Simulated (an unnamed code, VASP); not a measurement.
**One calculation of Ir2Pt, two programs**

The input INCAR:

```
SYSTEM = Ir2Pt
ALGO = Normal ; EDIFF = 1E-6
EDIFFG = -0.04 ; ENCUT = 600
GGA = PE ; IBRION = 2
ISIF = 3 ; ISMEAR = 0
LASPH = .True. ; LCHARG = .False.
LREAL = .False. ; LWAVE = .False.
NELM = 100 ; NSW = 90
PREC = Accurate ; SIGMA = 0.1
```

The input KPOINTS:

```
k-points
0
Gamma
  4 4 6
  0 0 0
```

Contents of POSCAR:

```
Ir2Pt
1.0
    5.1771098932      0.0000000000      0.0000000000
    0.0000000000      5.1771098932      0.0000000000
    0.0000000000      0.0000000000      3.3345816661
Ir Pt
4 2
Direct
    0.3060000000      0.3060000000      0.0000000000
    0.1940000000      0.8060000000      0.5000000000
    0.6940000000      0.6940000000      0.0000000000
    0.8060000000      0.1940000000      0.5000000000
    0.0000000000      0.0000000000      0.0000000000
    0.5000000000      0.5000000000      0.5000000000
```

Input for the unnamed code:

```yaml
crystal:
  lattice:
    - [5.1771098932, 0.0, 0.0]
    - [0.0, 5.1771098932, 0.0]
    - [0.0, 0.0, 3.3345816661]
  atoms:
    - { symbol: Ir, position: [0.306, 0.306, 0.0] }
    - { symbol: Ir, position: [0.194, 0.806, 0.5] }
    - { symbol: Ir, position: [0.694, 0.694, 0.0] }
    - { symbol: Ir, position: [0.806, 0.194, 0.5] }
    - { symbol: Pt, position: [0.0, 0.0, 0.0] }
    - { symbol: Pt, position: [0.5, 0.5, 0.5] }
basis:
  ecutwfc: 420
kpoints:
  mp_grid: { grid: [4, 4, 6] }
hamiltonian:
  xc: pbe
scf:
  occupations: { method: gaussian, width: 0.1 }
  lower_state_search: "off"
output:
  forces: true
  stress: true
  eigenvalues: true
relax:
  adjacent_minimum: "off"
  f_tol: 0.04
  max_steps: 70
  cell: { stress_tol: 0.4 }
```

Alike in both runs: task relaxation of cell and atoms; functional PBE; k mesh 4 × 4 × 6; occupations gaussian, width 0.1 eV; no spin polarisation.

|  | VASP | unnamed code |
| --- | --- | --- |
| version | VASP 6.6.1 | unnamed code |
| potentials or method | VASP PAW PBE potentials, release 64 (Ir, Pt), cutoff 600 eV | scalar-relativistic, plane waves, PAW |
| valence electrons in the cell | 56 | 104 |

```tsv
	VASP	unnamed code	unnamed code less VASP
gap on the k mesh at the Fermi level, each at its own relaxed structure (eV)	none	none	-
relaxed volume (Å³/atom)	20.38	20.41	+0.030
relaxed length of the cell vector where the two differ most in proportion (Å)	4.444	4.467	+0.0223
```

A gap of «none» marks a metal or a gap that the smearing closes. VASP's potentials hold 56 valence electrons a cell and the unnamed code's 104, so a difference there can come from the potentials and not from the codes.

Neither program's run includes spin-orbit coupling. Noted on VASP's run: the volume moved by over 15 %.

Time and hardware:

- unnamed code: 122 s of wall time on 1 thread of an Intel Xeon Platinum 8375C (Ice Lake), started by `dft run input.yaml --threads 1 --pin off --max-ram 2560MiB --backend cpu --events-out ev --progress --plain --runs-dir out`.

Each run was timed once on a host shared with other jobs, which can slow it. The unnamed code's time covers its whole relaxation, of 14 steps. The unnamed code was a development build.
